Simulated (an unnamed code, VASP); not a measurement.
**Two plane-wave programs on TaN**

Contents of POSCAR:

```
TaN
1.0
    3.6630404800      0.0000000000      0.0000000000
    0.0000000000      3.6630404800      0.0000000000
    0.0000000000      0.0000000000      4.5604939800
Ta N
2 2
Direct
    0.0000000000      0.5000000000      0.0000000000
    0.5000000000      0.0000000000      0.5000000000
    0.0000000000      0.0000000000      0.2500000000
    0.0000000000      0.0000000000      0.7500000000
```

File INCAR.step1:

```
PREC = Accurate ; ENCUT = 520
EDIFF = 1E-5 ; ISMEAR = -1
SIGMA = 0.05 ; LREAL = False
LASPH = True ; NELM = 80
ALGO = Normal ; ISIF = 2
LWAVE = True ; LCHARG = False
NBANDS = 24 ; GGA = PE
```

INCAR.step2

```
PREC = Accurate ; ENCUT = 520
EDIFF = 1E-6 ; ISMEAR = -1
SIGMA = 0.05 ; LREAL = False
LASPH = True ; NELM = 80
ALGO = Normal ; ISIF = 2
LWAVE = False ; LCHARG = False
GGA = PE ; LHFCALC = True
HFSCREEN = 0.2079 ; PRECFOCK = Normal
NBANDS = 24 ; ISTART = 1
```

Contents of KPOINTS:

```
Automatic mesh
0
Gamma
  4 4 4
```

Contents of input.yaml:

```yaml
crystal:
  lattice:
    - [3.66304048, 0.0, 0.0]
    - [0.0, 3.66304048, 0.0]
    - [0.0, 0.0, 4.56049398]
  atoms:
    - { symbol: Ta, position: [0.0, 0.5, 0.0] }
    - { symbol: Ta, position: [0.5, 0.0, 0.5] }
    - { symbol: "N", position: [0.0, 0.0, 0.25] }
    - { symbol: "N", position: [0.0, 0.0, 0.75] }
hamiltonian:
  xc: hse06
  pseudopotentials: { kind: paw }
kpoints:
  mp_grid: { grid: [4, 4, 4] }
  band_path:
    path:
      - [[0.0, 0.0, 0.0], [0.0, 0.5, 0.0], [0.5, 0.5, 0.0], [0.0, 0.0, 0.0], [0.0, 0.0, 0.5], [0.0, 0.5, 0.5], [0.5, 0.5, 0.5], [0.0, 0.0, 0.5]]
      - [[0.0, 0.5, 0.0], [0.0, 0.5, 0.5]]
      - [[0.5, 0.5, 0.0], [0.5, 0.5, 0.5]]
    npoints: 4
scf:
  occupations: { method: fermi_dirac, width: 0.05 }
  n_extra_bands: 10
output:
  forces: true
  stress: true
  eigenvalues: true
  fatbands: false
```

Alike in both runs: functional HSE06; k mesh 4 × 4 × 4; occupations fermi-dirac, width 0.05 eV; no spin polarisation.

|  | VASP | unnamed code |
| --- | --- | --- |
| version | VASP 6.6.1 | unnamed code |
| potentials or method | VASP PAW PBE potentials, release 64 (Ta_pv, N) | unnamed-code PAW |
| plane-wave cutoff (eV) | 520 | 420 |
| valence electrons in the cell | 32 | 36 |
| task | single point | band structure |

```tsv
	VASP	unnamed code	unnamed code less VASP
gap on the k mesh at the Fermi level (eV)	none	none	-
pressure (GPa)	-24.9	-24.7	+0.23
traceless stress, the component that is largest in VASP (GPa)	30.28	30.71	+0.433
```

A gap of «none» marks a metal or a gap that the smearing closes. The functional is the same, so the differences come from potentials, cutoffs and numerics. VASP's potentials hold 32 valence electrons a cell and the unnamed code's 36, so a difference there can come from the potentials and not from the codes.

The k mesh is coarse, so the values compare programs but aren't converged. Neither program's run includes spin-orbit coupling.

Run times:

|  | VASP | unnamed code |
| --- | --- | --- |
| wall time | not given | 122 s |
| run on | 1 core | 2 threads |
| processor | virtual AMD Turin | Arm Neoverse V2 |
| launch command | `mpirun -np 1 vasp_std > vasp.out` | `dft run input.yaml --threads 2 --pin off --max-ram 5632MiB --backend cpu --events-out ev --progress --plain --runs-dir out` |

Each run was timed once on a shared host, so it is rough. A run may also have computed things that aren't shown. The unnamed code was a development build.
